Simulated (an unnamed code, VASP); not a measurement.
ScNb2O3 in VASP and in the unnamed code

```
Sc Nb O
1.0
     2.79685   -4.26498    0.00000
     2.79685    4.26498    0.00000
     0.00000    0.00000    2.78397
Sc Nb O
1 2 3
Direct
  0.50000 0.50000 0.00000
  0.21563 0.78437 0.00000
  0.78437 0.21563 0.00000
  0.00000 0.00000 0.00000
  0.50000 0.00000 0.50000
  0.00000 0.50000 0.50000
```

Change from the starting cell: species swapped into the NaH2Pd3 type (Cmmm, No. 65).

Alike in both runs: task relaxation of cell and atoms; functional PBE; k mesh 4 × 4 × 6; occupations gaussian, width 0.1 eV; no spin polarisation.

|  | VASP | unnamed code |
| --- | --- | --- |
| version | VASP 6.6.1 | unnamed code |
| potentials or method | VASP PAW PBE potentials, release 64 (Sc_sv, Nb_sv, O), cutoff 600 eV | scalar-relativistic, plane waves, PAW |
| valence electrons in the cell | 55 | 55 |

|  | VASP | unnamed code | unnamed code less VASP |
| --- | --- | --- | --- |
| gap on the k mesh at the Fermi level, each at its own relaxed structure (eV) | none | none | - |
| relaxed volume (Å³/atom) | 14.15 | 14.27 | +0.119 |
| relaxed length of the cell vector where the two differ most in proportion (Å) | 5.769 | 5.799 | +0.0299 |

A gap of «none» marks a metal or a gap that the smearing closes.

The k mesh is coarse, so the values compare programs but aren't converged. Noted on VASP's run: the volume moved by over 15 %.

Cost of the runs:

- unnamed code: 24 s of wall time on 1 thread of an AMD EPYC 9R45 (Zen 5), started by `dft run input.yaml --threads 1 --pin off --max-ram 2560MiB --backend cpu --events-out ev --progress --plain --runs-dir out`.

Each time is that of a single run on a host shared with other jobs, which can slow it. The unnamed code's time covers its whole relaxation, of 14 steps. The unnamed code was a development build. These times show the scale of the cost.
